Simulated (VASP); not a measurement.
Input of a VASP 6.6.1 run:

The input INCAR:

```
SYSTEM = Si
ALGO     = Normal         ! electronic algorithm
EDIFF    = 1E-6           ! SCF threshold, eV
ENCUT    = 520            ! plane-wave cutoff, eV
GGA      = PE             ! functional
ISIF     = 2              ! what is computed and relaxed
ISMEAR   = 0              ! smearing method
LASPH    = .True.         ! aspherical terms in the spheres
LCHARG   = .False.        ! write CHGCAR
LREAL    = .False.        ! projectors in reciprocal space
LWAVE    = .False.        ! write WAVECAR
NBANDS   = 26             ! bands
NELM     = 100            ! most SCF steps
PREC     = Accurate       ! precision mode
SIGMA    = 0.03           ! smearing width, eV
```

KPOINTS

```
k-points
0
Gamma
  10 10 6
  0 0 0
```

Contents of POSCAR:

```
Si
1.0
    7.0339052071     -1.9559643326      0.0238396596
    7.0339052071      1.9559643326      0.0238396596
   -0.7382917970      0.0000000000      6.1723077119
Si
8
Direct
    0.0040099648      0.1073143682      0.8741221558
    0.8926856318      0.9959900352      0.1258778442
    0.5020059406      0.6164546308      0.6536328742
    0.3835453692      0.4979940594      0.3463671258
    0.3572994030      0.0684877152      0.0570686657
    0.9315122848      0.6427005970      0.9429313343
    0.6914964726      0.7625550666      0.5855965457
    0.2374449334      0.3085035274      0.4144034543
```

Potentials or basis: VASP PAW PBE potentials, release 64 (Si).

Command:

```sh
$ cat potpaw_PBE.64/Si/POTCAR > POTCAR
$ mpirun -np 1 vasp_std > vasp.out
```

Problem. Predict the band gap on the k mesh.

Solution. 0.31 eV (least direct gap 0.79 eV).

Problem. What does it give for the pressure?

Solution. -2.1 GPa.

Forces on the atoms (eV/Å):
```
Si   0.660 -0.416  0.246
Si  -0.660 -0.416 -0.246
Si   0.243 -0.282 -0.081
Si  -0.243 -0.282  0.081
Si  -0.517  0.967  0.273
Si   0.517  0.967 -0.273
Si  -0.143 -0.269  0.344
Si   0.143 -0.269 -0.344
```

Caveat: the cell differs from its parent crystal (atoms displaced along a vibrational mode, the cell strained); forces of over 1 eV/Å act on the atoms, so gaps and moduli don't describe the material at rest. A k mesh can miss the band edges.

Run time: the PBE single point behind this (8 atoms in its input) took 9.7 min (wall time) on one MPI rank of Intel Xeon 6975P-C (Granite Rapids). The host was shared, so the time is rough.
